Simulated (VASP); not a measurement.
# BAsI6: single point with PBEsol

The system is BAsI6.

```
B As I
1.0
     4.11603    0.89745    6.97474
    -2.97880    0.79933    6.39335
     0.47958   -5.11686    7.78313
B As I
1 1 6
Cartesian
  1.2854 -2.4436 11.6080
  -0.0827 0.0864 0.3330
  0.0835 -0.5510 11.8864
  3.3732 -2.2697 12.3006
  1.6913 1.1541 8.3186
  -1.8417 -0.7243 8.2957
  1.4447 -2.6513 9.2764
  0.2268 -4.1617 12.4753
```

```json
{
 "Program": "VASP 6.6.1",
 "Task": "single point",
 "Functional": "PBEsol",
 "Potentials or basis": "VASP PAW PBE potentials, release 64 (B, As, I)",
 "Cutoff": "520 eV",
 "k mesh": "4 × 4 × 4",
 "Occupations": "fermi-dirac, width 0.05 eV",
 "Spin": "no spin polarisation"
}
```

The pressure is 0.1 GPa and the largest force is 0.042 eV/Å. The band gap on the k mesh is 1.49 eV (least direct gap 1.66 eV).

Forces in eV/Å, atoms in the order of the input:
```
B    0.002  0.010 -0.006
As   0.012  0.010 -0.039
I   -0.007  0.008 -0.001
I    0.018  0.001  0.006
I   -0.028  0.004  0.012
I    0.013 -0.021  0.021
I    0.002  0.003  0.000
I   -0.012 -0.015  0.007
```

Levels at points of the mesh, in eV from the valence-band top:
| k point | band 22 | band 23 | band 24 | band 25 | band 26 | band 27 | band 28 | band 29 |
| --- | --- | --- | --- | --- | --- | --- | --- | --- |
| (0.00, 0.00, 0.00) | -0.49 | -0.40 | -0.19 | 0.00 | 1.71 | 2.10 | 2.88 | 3.61 |
| (0.50, 0.00, 0.00) | -0.67 | -0.55 | -0.38 | -0.30 | 1.72 | 2.37 | 2.96 | 3.49 |
| (0.00, 0.50, 0.00) | -0.65 | -0.55 | -0.28 | -0.27 | 1.49 | 2.33 | 2.82 | 3.04 |
| (0.50, 0.50, 0.00) | -0.80 | -0.63 | -0.53 | -0.33 | 1.87 | 2.55 | 3.07 | 3.11 |
| (0.00, 0.00, 0.50) | -0.66 | -0.46 | -0.23 | -0.05 | 1.62 | 2.16 | 2.70 | 3.38 |
| (0.50, 0.00, 0.50) | -0.71 | -0.46 | -0.41 | -0.30 | 1.75 | 2.43 | 3.03 | 3.37 |
| (0.00, 0.50, 0.50) | -0.66 | -0.58 | -0.50 | -0.27 | 1.83 | 2.38 | 2.57 | 3.36 |
| (0.50, 0.50, 0.50) | -0.49 | -0.40 | -0.34 | -0.23 | 1.50 | 2.41 | 2.80 | 3.40 |

Run time: 6 min on 1 thread of AMD EPYC 9R45 96-Core Processor (Zen 5) (shared host), peak memory 0.7 GiB.

Caveat: the PAW data sets were made with another functional, which shifts forces and pressure a little; spin-orbit coupling is left out, which moves the levels of the heavy elements. A k mesh can miss the band edges.
